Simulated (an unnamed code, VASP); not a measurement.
**Sc in VASP and in the unnamed code**

File INCAR:

```
PREC     = Accurate       # precision mode
ENCUT    = 500            # plane-wave cutoff, eV
EDIFF    = 1E-6           # SCF threshold, eV
ISMEAR   = 1              # smearing method
SIGMA    = 0.2            # smearing width, eV
LREAL    = False          # projectors in reciprocal space
LASPH    = True           # aspherical terms in the spheres
NELM     = 120            # most SCF steps
ALGO     = Normal         # electronic algorithm
ISIF     = 2              # what is computed and relaxed
LWAVE    = False          # write WAVECAR
LCHARG   = False          # write CHGCAR
NBANDS   = 18             # bands
GGA_COMPAT= False
```

Contents of KPOINTS:

```
Automatic mesh
0
Gamma
  11 11 6
```

POSCAR

```
Sc
1.0
    3.2269060027      0.0000000000      0.0000000000
   -1.6134530014      2.7945825740      0.0000000000
    0.0000000000      0.0000000000      5.0094253455
Sc
2
Direct
    0.3333333333      0.6666666667      0.2500000000
    0.6666666667      0.3333333333      0.7500000000
```

Input for the unnamed code:

```yaml
crystal:
  lattice:
    - [3.2269060027, 0.0, 0.0]
    - [-1.6134530014, 2.794582574, 0.0]
    - [0.0, 0.0, 5.0094253455]
  atoms:
    - { symbol: Sc, position: [0.3333333333, 0.6666666667, 0.25] }
    - { symbol: Sc, position: [0.6666666667, 0.3333333333, 0.75] }
hamiltonian:
  xc: lda
  pseudopotentials:
    kind: paw
    paw:
      Sc: "pseudopotentials/Sc.paw"
basis:
  ecutwfc: 420
  fft_grid_basis: typed
kpoints:
  mp_grid: { grid: [11, 11, 6], shift: [0, 0, 0] }
magnetization:
  spin_polarized: false
scf:
  occupations: { method: cold, width: 0.2 }
  lower_state_search: "off"
output:
  stress: true
```

Alike in both runs: task single point; functional LDA; k mesh 11 × 11 × 6; no spin polarisation.

|  | VASP | unnamed code |
| --- | --- | --- |
| version | VASP 6.6.1 | unnamed code |
| potentials or method | VASP PAW LDA potentials, release 64 (Sc_sv), cutoff 500 eV | plane waves (420 eV) with PAW, scalar-relativistic |
| occupations | methfessel-paxton of order 1, width 0.2 eV | cold, width 0.2 eV |
| valence electrons in the cell | 22 | 22 |

The unnamed code gave:

```
pressure (GPa)                                                : -0.2
traceless stress, the component that is largest in VASP (GPa) : -0.34
```

Task: Which values does VASP return?

Result: Pressure (GPa): -0.1; traceless stress, the component that is largest in VASP (GPa): -0.37.

LDA's correlation is that of Perdew and Zunger in VASP and of Perdew and Wang (1992) in the unnamed code.

How long it took:

- unnamed code: 0.79 s of wall time on 2 threads of an Arm Neoverse V2, started by `dft run input.yaml --threads 2 --pin off --max-ram 5120MiB --backend cpu --events-out ev --progress --plain --runs-dir out`.

Each run was timed once on a host shared with other jobs, which can slow it. A time includes anything else that the run computed. The unnamed code was a development build.
